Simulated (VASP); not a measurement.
# Ni (C2/c) in VASP: single point with BLYP

Aim: the single point of Ni with BLYP.

Everything below comes from runs of VASP 6.6.1. Logs are shortened: lines on timing, memory, paths and dates and some standing lists are left out, and cuts for length are marked.

**1. The cell of the first run**

The typed cell holds 2 atoms: a = 4.245 Å, b = 4.245 Å, c = 2.420 Å, α = 98.01°, β = 98.01°, γ = 147.32°.

**2. Single point, BLYP, collinear spin, ferromagnetic start (10.23 Å³/atom)**

The input, INCAR:

```
  PREC = Accurate
  ENCUT = 600
  EDIFF = 1E-6
  ISMEAR = -1
  SIGMA = 0.05
  LREAL = False
  LASPH = True
  NELM = 200
  ALGO = Normal
  ISIF = 2
  LWAVE = False
  LCHARG = False
  ISPIN = 2
  MAGMOM = -0.645 -0.645
  LORBIT = 11
  LMAXMIX = 4
  GGA = B5
  ALDAX = 1.0
  AGGAX = 1.0
  AGGAC = 1.0
  ALDAC = 0.0
  NBANDS = 21
  GGA_COMPAT = False
  KPAR = 4
```

The input, KPOINTS:

```
Automatic mesh
0
Gamma
  17 17 16
```

The input, POSCAR:

```
Ni
1.0
   -2.8808823905      2.8796141789      1.1941725046
    2.8796141789     -2.8808823905      1.1941725046
    1.4875303071      1.4875303071     -1.1964952366
Ni
2
Direct
    0.9999769886      0.0000230114      1.0000000000
    0.7500230114      0.2499769886      0.5000000000
```

Potentials or basis: VASP PAW PBE potentials, release 64 (Ni).

The run is started by

```bash
> cat potpaw_PBE.64/Ni/POTCAR > POTCAR
> mpirun -np 4 vasp_std > vasp.out
```

OUTCAR:

```text
PREC = Accurate
   ENCUT = 600
   EDIFF = 1E-6
   ISMEAR = -1
   LREAL = False
   LASPH = True
   NELM = 200
   ISIF = 2
   ISPIN = 2
   LORBIT = 11
   GGA = B5

 ion  position               nearest neighbor table
   1  1.000  0.000  0.000-   2 2.37   2 2.37   2 2.37   2 2.37   2 2.91   2 2.91   2 2.91   2 2.91

   2  0.750  0.250  0.500-   1 2.37   1 2.37   1 2.37   1 2.37   1 2.91   1 2.91   1 2.91   1 2.91

  Warning from LATTYP: Got some problem with cell dimensions!
  Tried to take original basis but could not verify dimensions!
  LATTYP: Found a base centered monoclinic cell.
 ALAT       =     2.3883456826
 B/A-ratio  =     3.4109687026
 C/A-ratio  =     1.0117001561
 COS(beta)  =    -0.4926027811

  Lattice vectors:

 A1 = (   2.8808823905,  -2.8796141789,  -1.1941725046)
 A2 = (  -2.8796141789,   2.8808823905,  -1.1941725046)
 A3 = (   1.4862620955,   1.4862620955,   1.1918497726)

Analysis of symmetry for initial positions (statically):
=====================================================================
 Subroutine PRICEL returns:
 Original cell was already a primitive cell.

 Routine SETGRP: Setting up the symmetry group for a
 base centered monoclinic supercell.

 Subroutine GETGRP returns: Found  4 space group operations
 (whereof  2 operations were pure point group operations)
 out of a pool of  4 trial point group operations.

The static configuration has the point symmetry C_2 .
 The point group associated with its full space group is C_2h.

Analysis of symmetry for dynamics (positions and initial velocities):
=====================================================================
 Subroutine PRICEL returns:
 Original cell was already a primitive cell.

 Routine SETGRP: Setting up the symmetry group for a
 base centered monoclinic supercell.

 Subroutine GETGRP returns: Found  4 space group operations
 (whereof  2 operations were pure point group operations)
 out of a pool of  4 trial point group operations.

The dynamic configuration has the point symmetry C_2 .
 The point group associated with its full space group is C_2h.

Analysis of structural, dynamic, and magnetic symmetry:
=====================================================================
 Subroutine PRICEL returns:
 Original cell was already a primitive cell.

 Routine SETGRP: Setting up the symmetry group for a
 base centered monoclinic supercell.

 Subroutine GETGRP returns: Found  4 space group operations
 (whereof  2 operations were pure point group operations)
 out of a pool of  4 trial point group operations.

The overall configuration has the point symmetry C_2 .
 The point group associated with its full space group is C_2h.

 Subroutine INISYM returns: Found  4 space group operations
 (whereof  2 operations are pure point group operations),
 and found     1 'primitive' translations

----------------------------------------------------------------------------------------

                                     Primitive cell

  volume of cell :      20.4568

  direct lattice vectors                    reciprocal lattice vectors
    -2.880882391  2.879614179  1.194172505     0.081664576  0.255260721  0.418878884
     2.879614179 -2.880882391  1.194172505     0.255260721  0.081664576  0.418878884
     1.487530307  1.487530307 -1.196495237     0.336271230  0.336271230  0.000357120

  length of vectors
     4.244727216  4.244727216  2.420143318     0.497279256  0.497279256  0.475559468

  position of ions in fractional coordinates (direct lattice)
     0.999976989  0.000023011  1.000000000
     0.750023011  0.249976989  0.500000000

  ion indices of the primitive-cell ions
   primitive index   ion index
                 1           1
                 2           2

----------------------------------------------------------------------------------------

 KPOINTS: Automatic mesh

Automatic generation of k-mesh.
 Grid dimensions read from file:
 generate k-points for:   17   17   16

 Generating k-lattice:

  Cartesian coordinates                     Fractional coordinates (reciprocal lattice)
     0.004803799  0.015015337  0.024639934     0.058823529  0.000000000 -0.000000000
     0.015015337  0.004803799  0.024639934     0.000000000  0.058823529 -0.000000000
     0.021016952  0.021016952  0.000022320    -0.000000000 -0.000000000  0.062500000

  Length of vectors
     0.029251721  0.029251721  0.029722467

  Shift w.r.t. Gamma in fractional coordinates (k-lattice)
     0.000000000  0.000000000  0.000000000

 Subroutine IBZKPT returns following result:
 ===========================================

 Found   1233 irreducible k-points:

 Following reciprocal coordinates:
            Coordinates               Weight
  0.000000  0.000000  0.000000      1.000000
  0.058824  0.000000  0.000000      4.000000
  0.117647 -0.000000  0.000000      4.000000
  0.176471  0.000000  0.000000      4.000000
  0.235294 -0.000000  0.000000      4.000000
  0.294118 -0.000000  0.000000      4.000000
[... 16 lines left out ...]
 -0.176471  0.058824 -0.000000      4.000000
 -0.117647  0.058824  0.000000      4.000000
 [... further k-points ...]
   k-points           NKPTS =   1233   k-points in BZ     NKDIM =   1233   number of bands    NBANDS=     21
   number of dos      NEDOS =    301   number of ions     NIONS =      2
   total plane-waves  NPLWV =  25920
   dimension x,y,z NGX =    36 NGY =   36 NGZ =   20
   dimension x,y,z NGXF=    72 NGYF=   72 NGZF=   40
   ions per type =               2
   NGX,Y,Z   is equivalent  to a cutoff of  14.10, 14.10, 13.74 a.u.
   NGXF,Y,Z  is equivalent  to a cutoff of  28.20, 28.20, 27.48 a.u.
 SYSTEM =  unknown system
   PREC   = accura    normal or accurate (medium, high low for compatibility)
   ISTART =      0    job   : 0-new  1-cont  2-samecut
   ICHARG =      2    charge: 1-file 2-atom 10-const
   ISPIN  =      2    spin polarized calculation?
   LNONCOLLINEAR =      F non collinear calculations
   LSORBIT =      F    spin-orbit coupling
   LASPH  =      T    aspherical Exc in radial PAW
   ENCUT  =  600.0 eV  44.10 Ry    6.64 a.u.   8.48  8.48  4.83*2*pi/ulx,y,z
   NELM   =    200;   NELMIN=  2; NELMDL= -5     # of ELM steps
   EDIFF  = 0.1E-05   stopping-criterion for ELM
   LREAL  =      F    real-space projection
   EDIFFG = 0.1E-04   stopping-criterion for IOM
   NSW    =      0    number of steps for IOM
   IBRION =     -1    ionic relax: 0-MD 1-quasi-New 2-CG
   NFREE  =      0    steps in history (QN), initial steepest desc. (CG)
   ISIF   =      2    stress and relaxation
   ISYM   =      2    0-nonsym 1-usesym 2-fastsym
   POTIM  = 0.5000    time-step for ionic-motion
   TEBEG  =    0.0;   TEEND  =   0.0 temperature during run
   PSTRESS=    0.0 pullay stress
   NELECT =      20.0000    total number of electrons
   NUPDOWN=      -1.0000    fix difference up-down
   EMIN   =  10.00;   EMAX   =-10.00  energy-range for DOS
   EFERMI =   0.00;   METHOD = LEGACY
   ISMEAR =    -1;   SIGMA  =   0.05  broadening in eV -4-tet -1-fermi 0-gaus
   EFERMI_NEDOS =   21; number of points for ismear=-14 and -15
   IALGO  =     38    algorithm
   IMIX   =      4    mixing-type and parameters
     AMIX     =   0.40;   BMIX     =  1.00
     AMIX_MAG =   1.60;   BMIX_MAG =  1.00
  volume/ion in A,a.u.               =      10.23        69.02
  Fermi-wavevector in a.u.,A,eV,Ry     =   1.624822  3.070468 35.920005  2.640046
  Thomas-Fermi vector in A             =   2.718046
   LORBIT       =     11    0 simple, 1 ext, 2 COOP (PROOUT), +10 PAW based schemes
   GGA     = B5    functional components
   LHFCALC =     F    Hartree Fock is set to
   AEXX    =    0.0000 exact exchange contribution
   IVDW    =     0    specifies the selected vdW correction
   LEPSILON=     F    determine dielectric tensor
   LRPA    =     F    only Hartree local field effects (RPA)
 spin polarized calculation
  energy-cutoff  :      600.00
  volume of cell :       20.46
 maximum number of plane-waves:       698
 NGX is ok and might be reduce to    36

 number of electron      20.0000004 magnetization      -1.0952215

 Free energy of the ion-electron system (eV)
  ---------------------------------------------------
  ext. energy  EPLUGINS =         0.00000000
  ---------------------------------------------------
  free energy    TOTEN  =        -8.87889869 eV

  energy without entropy =       -8.85246033  energy(sigma->0) =       -8.86567951

 E-fermi :  10.7220     XC(G=0): -13.0133

 val. band max:       10.7219366077   @ k =  -0.2941   0.1765   0.5000
 cond. band min:      10.7221752324   @ k =  -0.0588  -0.3529   0.3125
 fundamental gap:      0.0002386246
 Fermi energy:        10.7220454674

 spin component 1

 k-point     1 :       0.0000    0.0000    0.0000
  band No.  band energies     occupation
      1       1.4693      1.00000
      2       6.0233      1.00000
      3       8.4317      1.00000
      4       8.7792      1.00000
      5       9.1115      1.00000
      6       9.1317      1.00000
[... 550 lines left out ...]
      5       9.0793      1.00000
      6       9.1319      1.00000
[... 13 lines left out ...]
     20      40.7691      0.00000
     21      41.5708      0.00000

 [... further k-points ...]

 spin component 2

 k-point     1 :       0.0000    0.0000    0.0000
  band No.  band energies     occupation
      1       1.4710      1.00000
      2       5.6358      1.00000
      3       7.7624      1.00000
      4       8.2097      1.00000
      5       8.4998      1.00000
      6       8.5137      1.00000
[... 376 lines left out ...]
 k-point    17 :       0.4706    0.0588    0.0000
  band No.  band energies     occupation
      1       5.8725      1.00000
      2       6.1532      1.00000
      3       6.5184      1.00000
      4       7.5564      1.00000
      5       8.6952      1.00000
      6       8.9396      1.00000
      7       9.4984      1.00000
      8       9.9119      1.00000
      9      10.2942      0.99981
     10      10.4079      0.99813

------------------------ aborting loop because EDIFF is reached ----------------------------------------

  FORCE on cell =-STRESS in cart. coord.  units (eV):
  Direction    XX          YY          ZZ          XY          YZ          ZX
  --------------------------------------------------------------------------------------
  -------------------------------------------------------------------------------------
  Total        3.6334368      3.6334368      3.4702883      0.0507090      0.0179463      0.0179463
  in kB      284.5711826    284.5711826    271.7933751      3.9715320      1.4055546      1.4055551
  external PRESSURE =     280.3119134 kB  Pullay stress =       0.0000000 kB

 VOLUME and BASIS-vectors are now :
 -----------------------------------------------------------------------------
  energy-cutoff  :      600.00
  volume of cell :       20.46
      direct lattice vectors                 reciprocal lattice vectors
    -2.880882391  2.879614179  1.194172505     0.081664576  0.255260721  0.418878884
     2.879614179 -2.880882391  1.194172505     0.255260721  0.081664576  0.418878884
     1.487530307  1.487530307 -1.196495237     0.336271230  0.336271230  0.000357120

 POSITION                                       TOTAL-FORCE (eV/Angst)
 -----------------------------------------------------------------------------------
     -2.88075      2.87948      1.19417         0.001999     -0.001999      0.000000
     -0.69713      2.18339      0.59592        -0.001999      0.001999     -0.000000
 -----------------------------------------------------------------------------------
    total drift:                               -0.000000      0.000000     -0.000000

  FREE ENERGIE OF THE ION-ELECTRON SYSTEM (eV)
  ---------------------------------------------------
  free  energy   TOTEN  =        -8.8788986933 eV

  energy  without entropy=       -8.8524603333  energy(sigma->0) =       -8.86567951

 total charge

# of ion       s       p       d       tot
------------------------------------------
    1        0.530   0.539   8.415   9.483
    2        0.530   0.539   8.415   9.483
--------------------------------------------------
tot          1.060   1.077  16.830  18.967

 magnetization (x)

# of ion       s       p       d       tot
------------------------------------------
    1        0.006   0.021  -0.578  -0.550
    2        0.006   0.021  -0.578  -0.550
--------------------------------------------------
tot          0.012   0.042  -1.155  -1.100
```

Run time: 12 min. Hardware: 4 MPI ranks of Oxide Virtual Turin-like, shared host; peak memory 0.87 GiB.

Results:

- Free energy: -8.8789 eV
- Pressure: 28.0 GPa
- Net moment: -1.10 μB per cell
- Site moments: Ni -0.55 μB
- Valence electrons inside the program's atomic spheres: Ni 9.48

Forces in eV/Å, atoms in the order of the input:
```
Ni   0.002 -0.002  0.000
Ni  -0.002  0.002  0.000
```

Caveat: the cell stands under pressure; the PAW data sets were made with another functional, which shifts forces and pressure a little.
